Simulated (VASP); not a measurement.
# AsPt2 (P1) in VASP: single point with PBE

Aim: the single point of AsPt2 with PBE.

Program: VASP 6.6.1. These are calculated values, not measurements. Logs are shortened: lines on timing, memory, paths and dates and some standing lists are left out, and cuts for length are marked.

## Step 1: The cell of the first run

The typed cell holds 3 atoms: a = 3.731 Å, b = 3.779 Å, c = 5.633 Å, α = 90.52°, β = 90.39°, γ = 118.43°.

## Step 2: Single point, PBE

The input, INCAR:

```
PREC     = Accurate       # precision mode
ENCUT    = 500            # plane-wave cutoff, eV
EDIFF    = 1E-6           # SCF threshold, eV
ISMEAR   = -1             # smearing method
SIGMA    = 0.15           # smearing width, eV
LREAL    = False          # projectors in reciprocal space
LASPH    = True           # aspherical terms in the spheres
NELM     = 120            # most SCF steps
ALGO     = Normal         # electronic algorithm
ISIF     = 2              # what is computed and relaxed
LWAVE    = False          # write WAVECAR
LCHARG   = False          # write CHGCAR
GGA      = PE             # functional
NBANDS   = 20             # bands
GGA_COMPAT= False
```

The input, KPOINTS:

```
Automatic mesh
0
Gamma
  3 3 1
```

The input, POSCAR:

```
AsPt2
1.0
    2.8731581861     -0.1474128171      2.3748807594
   -2.5112298440      2.7977812961      0.3858969039
   -3.0466611596     -3.2763524291      3.4230280671
As Pt
1 2
Direct
    0.5739630000     -0.0434170000      0.0466180000
    0.8843830000      0.6922050000      0.3193810000
    1.2846670000      0.3348390000      0.8502670000
```

Potentials or basis: VASP PAW PBE potentials, release 64 (As, Pt).

Run with:

```
$ cat potpaw_PBE.64/As/POTCAR potpaw_PBE.64/Pt/POTCAR > POTCAR
$ mpirun -np 1 vasp_std > vasp.out
```

OUTCAR:

```text
PREC = Accurate
   ENCUT = 500
   EDIFF = 1E-6
   ISMEAR = -1
   LREAL = False
   LASPH = True
   NELM = 120
   ISIF = 2
   GGA = PE

 ion  position               nearest neighbor table
   1  0.574  0.957  0.047-   3 2.33   2 2.41   3 2.43   3 2.60   2 2.76   2 2.87
   2  0.884  0.692  0.319-   1 2.41   1 2.76   1 2.87   3 3.29   3 3.44
   3  0.285  0.335  0.850-   1 2.33   1 2.43   1 2.60   2 3.29   2 3.44

  LATTYP: Found a triclinic cell.
 ALAT       =     3.8441303965
 B/A-ratio  =     0.9704474099
 C/A-ratio  =     1.4654216088
 COS(alpha) =     0.0067227766
 COS(beta)  =     0.0155157846
 COS(gamma) =     0.5024672493

  Lattice vectors:

 A1 = (   0.3619283421,   2.6503684790,   2.7607776633)
 A2 = (   2.8731581861,  -0.1474128171,   2.3748807594)
 A3 = (   3.0466611596,   3.2763524291,  -3.4230280671)

Analysis of symmetry for initial positions (statically):
=====================================================================
 Subroutine PRICEL returns:
 Original cell was already a primitive cell.

 Routine SETGRP: Setting up the symmetry group for a
 triclinic supercell.

 Subroutine GETGRP returns: Found  1 space group operations
 (whereof  1 operations were pure point group operations)
 out of a pool of  2 trial point group operations.

The static configuration has the point symmetry C_1 .

Analysis of symmetry for dynamics (positions and initial velocities):
=====================================================================
 Subroutine PRICEL returns:
 Original cell was already a primitive cell.

 Routine SETGRP: Setting up the symmetry group for a
 triclinic supercell.

 Subroutine GETGRP returns: Found  1 space group operations
 (whereof  1 operations were pure point group operations)
 out of a pool of  2 trial point group operations.

The dynamic configuration has the point symmetry C_1 .

 Subroutine INISYM returns: Found  1 space group operations
 (whereof  1 operations are pure point group operations),
 and found     1 'primitive' translations

----------------------------------------------------------------------------------------

                                     Primitive cell

  volume of cell :      69.8377

  direct lattice vectors                    reciprocal lattice vectors
     2.873158186 -0.147412817  2.374880759     0.155234565  0.106250890  0.239864373
    -2.511229844  2.797781296  0.385896904    -0.104189466  0.244429137  0.141221745
    -3.046661160 -3.276352429  3.423028067    -0.095955155 -0.101272217  0.109801519

  length of vectors
     3.730526387  3.779255473  5.633271750     0.304831000  0.300906347  0.177538242

  position of ions in fractional coordinates (direct lattice)
     0.573963000  0.956583000  0.046618000
     0.884383000  0.692205000  0.319381000
     0.284667000  0.334839000  0.850267000

  ion indices of the primitive-cell ions
   primitive index   ion index
                 1           1
                 2           2
                 3           3

----------------------------------------------------------------------------------------

 KPOINTS: Automatic mesh

Automatic generation of k-mesh.
 Grid dimensions read from file:
 generate k-points for:    3    3    1

 Generating k-lattice:

  Cartesian coordinates                     Fractional coordinates (reciprocal lattice)
     0.051744855  0.035416963  0.079954791     0.333333333 -0.000000000  0.000000000
    -0.034729822  0.081476379  0.047073915     0.000000000  0.333333333 -0.000000000
    -0.095955155 -0.101272217  0.109801519     0.000000000 -0.000000000  1.000000000

  Length of vectors
     0.101610333  0.100302116  0.177538242

  Shift w.r.t. Gamma in fractional coordinates (k-lattice)
     0.000000000  0.000000000  0.000000000

 Subroutine IBZKPT returns following result:
 ===========================================

 Found      5 irreducible k-points:

 Following reciprocal coordinates:
            Coordinates               Weight
  0.000000  0.000000  0.000000      1.000000
  0.333333 -0.000000  0.000000      2.000000
 -0.000000  0.333333  0.000000      2.000000
  0.333333  0.333333  0.000000      2.000000
 -0.333333  0.333333 -0.000000      2.000000
   k-points           NKPTS =      5   k-points in BZ     NKDIM =      5   number of bands    NBANDS=     20
   number of dos      NEDOS =    301   number of ions     NIONS =      3
   total plane-waves  NPLWV =  32928
   dimension x,y,z NGX =    28 NGY =   28 NGZ =   42
   dimension x,y,z NGXF=    56 NGYF=   56 NGZF=   84
   ions per type =               1   2
   NGX,Y,Z   is equivalent  to a cutoff of  12.48, 12.32, 12.39 a.u.
   NGXF,Y,Z  is equivalent  to a cutoff of  24.96, 24.63, 24.79 a.u.
 SYSTEM =  unknown system
   PREC   = accura    normal or accurate (medium, high low for compatibility)
   ISTART =      0    job   : 0-new  1-cont  2-samecut
   ICHARG =      2    charge: 1-file 2-atom 10-const
   ISPIN  =      1    spin polarized calculation?
   LNONCOLLINEAR =      F non collinear calculations
   LSORBIT =      F    spin-orbit coupling
   LASPH  =      T    aspherical Exc in radial PAW
   ENCUT  =  500.0 eV  36.75 Ry    6.06 a.u.   6.80  6.89 10.27*2*pi/ulx,y,z
   NELM   =    120;   NELMIN=  2; NELMDL= -5     # of ELM steps
   EDIFF  = 0.1E-05   stopping-criterion for ELM
   LREAL  =      F    real-space projection
   EDIFFG = 0.1E-04   stopping-criterion for IOM
   NSW    =      0    number of steps for IOM
   IBRION =     -1    ionic relax: 0-MD 1-quasi-New 2-CG
   NFREE  =      0    steps in history (QN), initial steepest desc. (CG)
   ISIF   =      2    stress and relaxation
   ISYM   =      2    0-nonsym 1-usesym 2-fastsym
   POTIM  = 0.5000    time-step for ionic-motion
   TEBEG  =    0.0;   TEEND  =   0.0 temperature during run
   PSTRESS=    0.0 pullay stress
   NELECT =      25.0000    total number of electrons
   NUPDOWN=      -1.0000    fix difference up-down
   EMIN   =  10.00;   EMAX   =-10.00  energy-range for DOS
   EFERMI =   0.00;   METHOD = LEGACY
   ISMEAR =    -1;   SIGMA  =   0.15  broadening in eV -4-tet -1-fermi 0-gaus
   EFERMI_NEDOS =   21; number of points for ismear=-14 and -15
   IALGO  =     38    algorithm
   IMIX   =      4    mixing-type and parameters
     AMIX     =   0.40;   BMIX     =  1.00
     AMIX_MAG =   1.60;   BMIX_MAG =  1.00
  volume/ion in A,a.u.               =      23.28       157.10
  Fermi-wavevector in a.u.,A,eV,Ry     =   1.162407  2.196631 18.384062  1.351190
  Thomas-Fermi vector in A             =   2.298969
   LORBIT       =      0    0 simple, 1 ext, 2 COOP (PROOUT), +10 PAW based schemes
   GGA     = PE    functional components
   LHFCALC =     F    Hartree Fock is set to
   AEXX    =    0.0000 exact exchange contribution
   IVDW    =     0    specifies the selected vdW correction
   LEPSILON=     F    determine dielectric tensor
   LRPA    =     F    only Hartree local field effects (RPA)
 non-spin polarized calculation
  energy-cutoff  :      500.00
  volume of cell :       69.84
 maximum number of plane-waves:      1778
   NGX = 13   NGY = 13   NGZ = 21

 number of electron      25.0000000 magnetization

 Free energy of the ion-electron system (eV)
  ---------------------------------------------------
  ext. energy  EPLUGINS =         0.00000000
  ---------------------------------------------------
  free energy    TOTEN  =       -14.99760729 eV

  energy without entropy =      -14.79976219  energy(sigma->0) =      -14.89868474

 E-fermi :   4.9410     XC(G=0): -10.2712

 val. band max:        4.6325084269   @ k =   0.3333  -0.0000   0.0000
 cond. band min:       4.9637791041   @ k =  -0.0000   0.3333   0.0000
 fundamental gap:      0.3312706772
 Fermi energy:         4.9409729789

 k-point     1 :       0.0000    0.0000    0.0000
  band No.  band energies     occupation
      1      -7.6536      2.00000
      2      -0.6833      2.00000
      3       0.1553      2.00000
      4       0.4914      2.00000
      5       2.0081      2.00000
      6       2.2007      2.00000
[... 12 lines left out ...]
     19      13.5797      0.00000
     20      16.3266      0.00000

 k-point     2 :       0.3333   -0.0000    0.0000
  band No.  band energies     occupation
      1      -6.9159      2.00000
      2      -0.9401      2.00000
      3       0.1126      2.00000
      4       0.4432      2.00000
      5       1.6860      2.00000
      6       2.2329      2.00000
[... 12 lines left out ...]
     19      14.2231      0.00000
     20      14.8687      0.00000

 k-point     3 :      -0.0000    0.3333    0.0000
  band No.  band energies     occupation
      1      -6.9096      2.00000
      2      -0.9856      2.00000
      3       0.4072      2.00000
      4       0.6428      2.00000
      5       1.5891      2.00000
      6       2.0877      2.00000
[... 12 lines left out ...]
     19      14.5696      0.00000
     20      14.8882      0.00000

 k-point     4 :       0.3333    0.3333    0.0000
  band No.  band energies     occupation
      1      -6.4487      2.00000
      2      -0.6761      2.00000
      3      -0.3036      2.00000
      4       0.7665      2.00000
      5       1.7127      2.00000
      6       2.1021      2.00000
[... 12 lines left out ...]
     19      10.8059      0.00000
     20      14.4852      0.00000

 k-point     5 :      -0.3333    0.3333   -0.0000
  band No.  band energies     occupation
      1      -6.8485      2.00000
      2      -1.0540      2.00000
      3       0.3354      2.00000
      4       0.4635      2.00000
      5       1.7702      2.00000
      6       2.1123      2.00000
[... 12 lines left out ...]
     19      13.9639      0.00000
     20      14.7679      0.00000

------------------------ aborting loop because EDIFF is reached ----------------------------------------

  FORCE on cell =-STRESS in cart. coord.  units (eV):
  Direction    XX          YY          ZZ          XY          YZ          ZX
  --------------------------------------------------------------------------------------
  -------------------------------------------------------------------------------------
  Total       -2.3664256     -2.0189654     -1.6158315     -1.7778765     -0.4525259     -0.9575573
  in kB      -54.2892421    -46.3179998    -37.0695231    -40.7870708    -10.3816023    -21.9677571
  external PRESSURE =     -45.8922550 kB  Pullay stress =       0.0000000 kB

 VOLUME and BASIS-vectors are now :
 -----------------------------------------------------------------------------
  energy-cutoff  :      500.00
  volume of cell :       69.84
      direct lattice vectors                 reciprocal lattice vectors
     2.873158186 -0.147412817  2.374880759     0.155234565  0.106250890  0.239864373
    -2.511229844  2.797781296  0.385896904    -0.104189466  0.244429137  0.141221745
    -3.046661160 -3.276352429  3.423028067    -0.095955155 -0.101272217  0.109801519

 POSITION                                       TOTAL-FORCE (eV/Angst)
 -----------------------------------------------------------------------------------
     -0.89514      2.43896      1.89181        -1.332176      0.179767      1.427970
     -0.17036      0.75986      3.46067         0.444704     -0.297206      0.292726
     -2.61344     -1.89093      3.71575         0.887472      0.117439     -1.720695
 -----------------------------------------------------------------------------------
    total drift:                                0.000166     -0.000052      0.000024

  FREE ENERGIE OF THE ION-ELECTRON SYSTEM (eV)
  ---------------------------------------------------
  free  energy   TOTEN  =       -14.9976072911 eV

  energy  without entropy=      -14.7997621884  energy(sigma->0) =      -14.89868474
```

It took 10 s on 1 thread of Intel Xeon Platinum 8488C (Sapphire Rapids), shared host; peak memory 0.17 GiB.

What came out:

```yaml
Free_energy: -14.9976 eV
Pressure: -4.6 GPa
Largest_force: 1.961 eV/Å
```

Forces on the atoms (eV/Å):
```
As  -1.332  0.180  1.428
Pt   0.445 -0.297  0.293
Pt   0.887  0.117 -1.721
```

Levels at points of the mesh, in eV from the Fermi level:
| k point | band 10 | band 11 | band 12 | band 13 | band 14 | band 15 |
| --- | --- | --- | --- | --- | --- | --- |
| (0.00, 0.00, 0.00) | -1.75 | -1.63 | -1.38 | -0.36 | 3.32 | 3.70 |

Caveat: the k points lie up to 1.12 Å⁻¹ apart; spin-orbit coupling is left out, which moves the levels of the heavy elements; forces of over 1 eV/Å act on the atoms, so gaps and moduli don't describe the material at rest.
